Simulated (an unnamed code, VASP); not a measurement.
# Ni: VASP beside the unnamed code

```
Ni
1.0
     2.43977    0.00000    0.00000
     0.00000    2.43977    0.00000
     0.00000    0.00000    3.44679
Ni
2
Direct
  0.00000 0.00000 0.00000
  0.50000 0.50000 0.50000
```

Alike in both runs: task single point; functional RPBE; k mesh 20 × 20 × 15; occupations fermi-dirac, width 0.05 eV; collinear spin.

|  | VASP | unnamed code |
| --- | --- | --- |
| version | VASP 6.6.1 | unnamed code |
| potentials or method | VASP PAW PBE potentials, release 64 (Ni) | plane waves (420 eV) with PAW, scalar-relativistic |
| plane-wave cutoff (eV) | 520 | 420 |
| valence electrons in the cell | 20 | 36 |

|  | VASP | unnamed code | unnamed code less VASP |
| --- | --- | --- | --- |
| pressure (GPa) | 19.8 | 19.9 | +0.10 |
| traceless stress, the component that is largest in VASP (GPa) | 0.04 | 0.06 | +0.021 |
| net moment per atom (μB) | 0.62 | 0.63 | +0.010 |
| size of the moment on the site where the two differ most (μB) | 0.62 | 0.67 | +0.042 |

VASP's potentials were made for PBE, not for RPBE. Site moments also hang on the region over which each program counts them. The functional is the same, so the differences come from potentials, cutoffs and numerics. VASP's potentials hold 20 valence electrons a cell and the unnamed code's 36, so a difference there can come from the potentials and not from the codes.
